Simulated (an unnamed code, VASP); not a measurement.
# Two plane-wave programs on TiAl

File POSCAR:

```
TiAl
1.0
    2.8098424331      0.0000000000      0.0000000000
    0.0000000000      2.8098424331      0.0000000000
    0.0000000000      0.0000000000      4.0047807874
Ti Al
1 1
Direct
    0.5000000000      0.5000000000      0.5000000000
    0.0000000000      0.0000000000      0.0000000000
```

Contents of INCAR.step1:

```
ALGO = Normal
EDIFF = 1E-4
ENCUT = 520
GGA = PE
ISMEAR = 0
LASPH = T
LCHARG = F
LREAL = F
LWAVE = T
NBANDS = 14
NELM = 100
PREC = Accurate
SIGMA = 0.1
```

Contents of INCAR.step2:

```
ALGO = Normal
EDIFF = 1E-6
ENCUT = 520
ISIF = 2
ISMEAR = 0
ISTART = 1
LASPH = T
LCHARG = T
LELF = T
LMIXTAU = T
LREAL = F
LVHAR = T
LWAVE = F
METAGGA = R2SCAN
NBANDS = 14
NELM = 100
PREC = Accurate
SIGMA = 0.1
```

File KPOINTS:

```
k-points
0
Gamma
  18 18 14
```

Input for the unnamed code:

```yaml
crystal:
  lattice:
    - [2.8098424331, 0.0, 0.0]
    - [0.0, 2.8098424331, 0.0]
    - [0.0, 0.0, 4.0047807874]
  atoms:
    - { symbol: Ti, position: [0.5, 0.5, 0.5] }
    - { symbol: Al, position: [0.0, 0.0, 0.0] }
basis:
  ecutwfc: 500
kpoints:
  mp_grid: { grid: [18, 18, 14] }
hamiltonian:
  xc: r2scan
scf:
  occupations: { method: gaussian, width: 0.1 }
output:
  forces: true
  stress: true
  eigenvalues: true
  write_density: true
  write_potential: true
  elf: true
  volumetric_format: npy
```

Change from the starting cell: strain along c alone, the other axes held, atoms relaxed: -1.5 %.

Alike in both runs: task single point; functional r2SCAN; k mesh 18 × 18 × 14; occupations gaussian, width 0.1 eV; no spin polarisation.

```csv
,VASP,unnamed code
version,VASP 6.6.1,unnamed code
potentials or method,"VASP PAW PBE potentials, release 64 (Ti_sv, Al)","scalar-relativistic, plane waves, PAW"
plane-wave cutoff (eV),520,500
valence electrons in the cell,15,15
```

|  | VASP | unnamed code | unnamed code less VASP |
| --- | --- | --- | --- |
| gap on the k mesh at the Fermi level (eV) | none | none | - |
| pressure (GPa) | 2.1 | 1.9 | -0.13 |
| traceless stress, the component that is largest in VASP (GPa) | 0.97 | 0.97 | 0.000 |

VASP's potentials were made for PBE, not for r2SCAN. A gap of «none» marks a metal or a gap that the smearing closes. With one functional, cell and mesh, what is left measures potentials, basis and numerics.

Time and hardware:

- unnamed code: 31 s of wall time on 1 thread of an Arm Neoverse V1, started by `dft run input.yaml --threads 1 --pin off --max-ram 2560MiB --backend cpu --events-out ev --progress --plain --runs-dir out`.

Each time is that of a single run on a host shared with other jobs, which can slow it. A time includes anything else that the run computed. The unnamed code was a development build.
